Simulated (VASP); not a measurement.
Input of a VASP 6.6.1 run:

The input INCAR:

```
PREC     = Accurate       # precision mode
ENCUT    = 520            # plane-wave cutoff, eV
EDIFF    = 1E-7           # SCF threshold, eV
ISMEAR   = 0              # smearing method
SIGMA    = 0.1            # smearing width, eV
LREAL    = F              # projectors in reciprocal space
LASPH    = T              # aspherical terms in the spheres
NELM     = 80             # most SCF steps
ALGO     = Normal         # electronic algorithm
ISIF     = 2              # what is computed and relaxed
LWAVE    = F              # write WAVECAR
LCHARG   = T              # write CHGCAR
LDIPOL   = T            
IDIPOL   = 3            
DIPOL    = 0.5 0.5 0.342
GGA      = PE             # functional
LELF     = T              # ELF
LVHAR    = T            
LVACPOTAV= T            
NBANDS   = 44             # bands
```

KPOINTS

```
regular mesh
0
Gamma
  6 6 1
```

Contents of POSCAR:

```
Ta6Si
1.0
    4.6937283334      0.0000000000      0.0000000000
   -2.3468641667      4.0648879751      0.0000000000
    0.0000000000      0.0000000000     19.9881921067
Ta Si
6 1
Direct
    0.6666666666      0.3333333333      0.2001181487
    0.3333333333      0.6666666667      0.2480516125
    0.0000000000      0.0000000000      0.2959850764
    0.6666666666      0.3333333333      0.3401842440
    0.3333333333      0.6666666667      0.3819724415
    0.0000000000      0.0000000000      0.4246603225
    0.2222222222      0.4444444444      0.5043089490
```

Potentials or basis: VASP PAW PBE potentials, release 64 (Ta_pv, Si).

Launch:

```bash
$ cat potpaw_PBE.64/Ta_pv/POTCAR potpaw_PBE.64/Si/POTCAR > POTCAR
$ mpirun -np 1 vasp_std > vasp.out
```

Task: Estimate the largest force.

Result: 2.509 eV/Å.

Task: What does it give for the band gap on the k mesh?

Result: Zero (bands 35 and 36 overlap by 0.15 eV).

Forces on the atoms (eV/Å):
```
Ta   0.000  0.066  1.809
Ta   0.000 -0.051 -0.592
Ta   0.000 -0.077 -2.508
Ta   0.000  0.078 -0.175
Ta   0.000 -0.194  0.991
Ta   0.000 -1.514  0.454
Si   0.000  1.692  0.019
```

Caveat: spin-orbit coupling is left out, which moves the levels of the heavy elements.

Cost: the PBE single point behind this (7 atoms in its input) needed 16 min (wall time) on one MPI rank of Intel Xeon Platinum 8259CL (Skylake/Cascade Lake). The host was shared with other jobs.
